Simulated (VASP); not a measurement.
The system is FeSi.

```
CELL_PARAMETERS angstrom
4.44797 0.00000 0.00000
0.00000 4.44797 0.00000
0.00000 0.00000 4.44797
ATOMIC_POSITIONS crystal
Fe 0.13599 0.13599 0.13599
Fe 0.36401 0.86401 0.63599
Fe 0.63599 0.36401 0.86401
Fe 0.86401 0.63599 0.36401
Si 0.84071 0.84071 0.84071
Si 0.65929 0.15929 0.34071
Si 0.34071 0.65929 0.15929
Si 0.15929 0.34071 0.65929
```

| Property | Result |
| --- | --- |
| Program | VASP 6.6.1 |
| Task | relaxation of cell and atoms |
| Functional | PBEsol |
| Potentials or basis | VASP PAW PBE potentials, release 64 (Fe, Si) |
| Cutoff | 600 eV |
| k mesh | 8 × 8 × 8 |
| Occupations | gaussian, width 0.01 eV |
| Spin | no spin polarisation |

At the start: pressure -6.4 GPa; volume 11.00 Å³/atom.

**Question.** How do energy, volume and symmetry change on relaxing?

**Answer.** Over 9 steps the energy falls by 6.3 meV/atom and the volume is 10.69 Å³/atom (-2.8 %); space group P2_13 (No. 198, to 0.1 Å) before and after.

The path:
```
step  energy change (eV)  largest force (eV/Å)  pressure (GPa)  volume (Å³)
   1              0.0000                0.0280           -6.37        88.00
   2              0.0478                0.2858           10.15        82.54
   3             -0.0477                0.1138           -0.06        85.68
   4             -0.0477                0.1162            0.08        85.64
   5             -0.0496                0.0568            0.11        85.57
   6             -0.0502                0.0071            0.13        85.51
   7             -0.0502                0.0066            0.14        85.51
   8             -0.0501                0.0048           -0.27        85.63
   9             -0.0502                0.0041           -0.03        85.55
```

Final structure:
```
CELL_PARAMETERS angstrom
4.40623 0.00000 0.00000
0.00000 4.40623 0.00000
0.00000 0.00000 4.40623
ATOMIC_POSITIONS crystal
Fe 0.13726 0.13726 0.13726
Fe 0.36274 0.86274 0.63726
Fe 0.63726 0.36274 0.86274
Fe 0.86274 0.63726 0.36274
Si 0.84103 0.84103 0.84103
Si 0.65897 0.15897 0.34103
Si 0.34103 0.65897 0.15897
Si 0.15897 0.34103 0.65897
```

Caveat: the PAW data sets were made with another functional, which shifts forces and pressure a little.

The PBEsol cell relaxation behind this (8 atoms in its input) took 7.2 min on one MPI rank of Intel Xeon Platinum 8488C (Sapphire Rapids). Launch command: `mpirun -np 1 vasp_std > vasp.out`. The host was shared with other jobs, which can slow a run.
